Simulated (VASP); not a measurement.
Input of a VASP 6.6.1 run:

INCAR

```
PREC = Accurate
ENCUT = 600
EDIFF = 1E-6
ISMEAR = 0
SIGMA = 0.02
LREAL = False
LASPH = True
NELM = 120
ALGO = Normal
ISIF = 2
LWAVE = False
LCHARG = False
GGA = PE
NBANDS = 60
GGA_COMPAT = False
```

The input KPOINTS:

```
regular mesh
0
Gamma
  6 6 2
```

Contents of POSCAR:

```
ZrO2
1.0
    3.9707306209      0.0000000000      0.0000000000
    0.0000000000      3.9707306209      0.0000000000
    0.0000000000      0.0000000000     10.8572532517
Zr O
4 8
Direct
    0.0000000000      0.0000000000      0.0000000000
    0.0000000000      0.5000000000      0.2500000000
    0.5000000000      0.5000000000      0.5000000000
    0.5000000000      0.0000000000      0.7500000000
    0.5000000000      0.5000000000      0.2988187034
    0.0000000000      0.0000000000      0.2011812966
    0.0000000000      0.5000000000      0.4511812966
    0.0000000000      0.5000000000      0.0488187034
    0.0000000000      0.0000000000      0.7988187034
    0.5000000000      0.5000000000      0.7011812966
    0.5000000000      0.0000000000      0.9511812966
    0.5000000000      0.0000000000      0.5488187034
```

Potentials or basis: VASP PAW PBE potentials, release 64 (Zr_sv, O).

Command:

```bash
$ cat potpaw_PBE.64/Zr_sv/POTCAR potpaw_PBE.64/O/POTCAR > POTCAR
$ mpirun -np 1 vasp_std > vasp.out
```

Q: Predict the pressure.

A: 4.1 GPa.

Q: What does it give for the band gap on the k mesh?

A: 4.07 eV.

Q: Estimate the largest force.

A: 0.216 eV/Å.

Stress tensor (GPa, compression positive):
```
5.75 0.00 0.00
0.00 5.75 0.00
0.00 0.00 0.83
```

Caveat: the cell differs from its parent crystal (biaxial strain in the a-b plane: -1.5 %); the cell stands under pressure. A k mesh can miss the band edges.

The PBE single point behind this (12 atoms in its input) took 2.6 min of wall time on one MPI rank of virtual AMD Turin. The host was shared with other jobs, which can slow a run.
